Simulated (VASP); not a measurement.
Wanted: the native input for a VASP 6.6.1 run.

```yaml
Task: single point
Functional: PBEsol
Potentials_or_basis: VASP PAW PBE potentials, release 64 (Pd, Ge_d)
Cutoff: 520 eV
k_mesh: 7 × 7 × 7
Occupations: fermi-dirac, width 0.05 eV
Spin: no spin polarisation
Dipole_correction: no
Further_INCAR_settings: ALGO = Normal; EDIFF = 1e-06; NBANDS = 34
```

The structure of Ge3Pd lies in POSCAR:

```
Ge3Pd
1.0
    4.1420230000      0.0000000000      0.0000000000
    0.0000000000      4.1420230000      0.0000000000
    0.0000000000      0.0000000000      4.1420230000
Pd Ge
1 3
Direct
    0.0062200000     -0.0041410000     -0.0168690000
    0.5003990000      0.4962790000      0.0000570000
    0.4994620000      0.0056850000      0.4990230000
    0.0096160000      0.4934890000      0.5061080000
```

This cell differs from its parent crystal: atoms moved at random.

One way to write it, as run:

INCAR

```
SYSTEM = Ge3Pd
PREC = Accurate
ENCUT = 520
EDIFF = 1E-6
ISMEAR = -1
SIGMA = 0.05
LREAL = .FALSE.
LASPH = .TRUE.
NELM = 100
ALGO = Normal
ISIF = 2
LWAVE = .FALSE.
LCHARG = .FALSE.
GGA = PS
NBANDS = 34
```

KPOINTS

```
regular mesh
0
G
  7 7 7
  0 0 0
```

Potentials or basis: VASP PAW PBE potentials, release 64 (Pd, Ge_d).

Command:

```bash
$ cat potpaw_PBE.64/Pd/POTCAR potpaw_PBE.64/Ge_d/POTCAR > POTCAR
$ mpirun -np 1 vasp_std > vasp.out
```

Results of the run:

```
Pressure               : -4.6 GPa
Largest force          : 0.133 eV/Å
Band gap on the k mesh : zero (band 26 reaches 7.52 eV, above the bottom of band 27 at 5.97 eV)
```

Caveat: the cell differs from its parent crystal (atoms moved at random); the PAW data sets were made with another functional, which shifts forces and pressure a little.

It took 3.1 min on 1 thread of Intel(R) Xeon(R) 6975P-C (Granite Rapids), on a shared host, peak memory 0.43 GiB.
